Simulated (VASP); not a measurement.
Here is a VASP 6.6.1 calculation.

Contents of INCAR:

```
SYSTEM = K
PREC = Accurate ; ENCUT = 400
EDIFF = 1E-6 ; ISMEAR = 0
SIGMA = 0.005 ; LREAL = .False.
LASPH = .True. ; NELM = 200
ALGO = Normal ; ISIF = 2
LWAVE = .False. ; LCHARG = .False.
ISPIN = 2 ; MAGMOM = 0.5
LORBIT = 11 ; GGA = PE
IVDW = 12 ; NBANDS = 14
GGA_COMPAT = .False. ; NELMDL = -8
```

File KPOINTS:

```
regular mesh
0
Gamma
  1 1 1
  0 0 0
```

POSCAR

```
K
1.0
   10.5000000000      0.0000000000      0.0000000000
    0.0000000000     11.0000000000      0.0000000000
    0.0000000000      0.0000000000     11.5000000000
K
1
Direct
    0.5000000000      0.5045454500      0.5000000000
```

Potentials or basis: VASP PAW PBE potentials, release 64 (K_sv).

Run with:

```console
$ cat potpaw_PBE.64/K_sv/POTCAR > POTCAR
$ mpirun -np 1 vasp_gam > vasp.out
```

Task: What does it give for the gap between the frontier levels?

Result: 1.05 eV.

Task: Predict the site moments.

Result: K +0.04 μB.

Task: What does it give for the net moment?

Result: 1.00 μB per cell.

The PBE+D3(BJ) single point behind this needed 3.8 min of wall time on one MPI rank of Intel Xeon 8481C. The host was shared, so the time is rough.
